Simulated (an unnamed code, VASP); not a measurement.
# Two plane-wave programs on V

```
V
1.0
     4.39258    0.00000    0.00000
    -2.19629    3.80408    0.00000
     0.00000    0.00000    2.35770
V
3
Direct
  0.00000 0.00000 0.00000
  0.33333 0.66667 0.50000
  0.66667 0.33333 0.50000
```

Alike in both runs: task single point; functional PBE; k mesh 11 × 11 × 17; occupations fermi-dirac, width 0.1 eV; no spin polarisation.

|  | VASP | unnamed code |
| --- | --- | --- |
| version | VASP 6.6.1 | unnamed code |
| potentials or method | VASP PAW PBE potentials, release 64 (V_sv) | plane waves (420 eV) with PAW, scalar-relativistic |
| plane-wave cutoff (eV) | 520 | 420 |
| valence electrons in the cell | 39 | 39 |

The unnamed code gave:

* pressure (GPa): 7.6
* traceless stress, the component that is largest in VASP (GPa): 0.26

Question: Which values does VASP return?

Answer: Pressure (GPa): 8.0; traceless stress, the component that is largest in VASP (GPa): 0.55.

The functional is the same, so the differences come from potentials, cutoffs and numerics.
